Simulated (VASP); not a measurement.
# GaAs: single point with PBEsol

GaAs:

```xyz
2
Lattice="-0.0224 2.8124 2.8124 2.8124 -0.0224 2.8124 2.8124 2.8124 -0.0224" Properties=species:S:1:pos:R:3 pbc="T T T"
Ga   -0.0032   -0.0032   -0.0032
As    1.4038    1.4038    1.4038
```

| Item | Value |
| --- | --- |
| Program | VASP 6.6.1 |
| Task | single point |
| Functional | PBEsol |
| Potentials or basis | VASP PAW PBE potentials, release 64 (Ga_d, As) |
| Cutoff | 500 eV |
| k mesh | 6 × 6 × 6 |
| Occupations | gaussian, width 0.01 eV |
| Spin | no spin polarisation |
| Dipole correction | no |
| Further INCAR settings | ALGO = Normal; EDIFF = 1e-06; NBANDS = 16 |

```
Pressure               : 0.6 GPa
Band gap on the k mesh : 0.41 eV
```

Stress tensor (GPa, compression positive):
```
0.58 0.43 0.43
0.43 0.58 0.43
0.43 0.43 0.58
```

Levels at points of the mesh, in eV from the valence-band top:
```csv
k point,band 5,band 6,band 7,band 8,band 9,band 10,band 11,band 12,band 13,band 14
"(0.00, 0.00, 0.00)",-14.77,-12.84,-0.09,-0.09,0.00,0.41,3.58,3.58,3.71,7.34
"(0.50, 0.00, 0.00)",-14.77,-11.06,-6.77,-1.22,-1.17,0.91,4.52,4.56,7.54,10.21
"(0.50, 0.50, 0.00)",-14.76,-10.30,-6.93,-2.82,-2.73,1.26,1.52,10.05,10.11,10.86
"(0.50, 0.50, 0.50)",-14.77,-11.00,-6.74,-1.27,-1.27,0.76,4.46,4.46,7.45,10.31
```

It took 12 s on 1 thread of AMD EPYC 9R45 96-Core Processor (Zen 5), with other jobs on the host, peak memory 0.15 GiB.

Caveat: the PAW data sets were made with another functional, which shifts forces and pressure a little. A k mesh can miss the band edges.
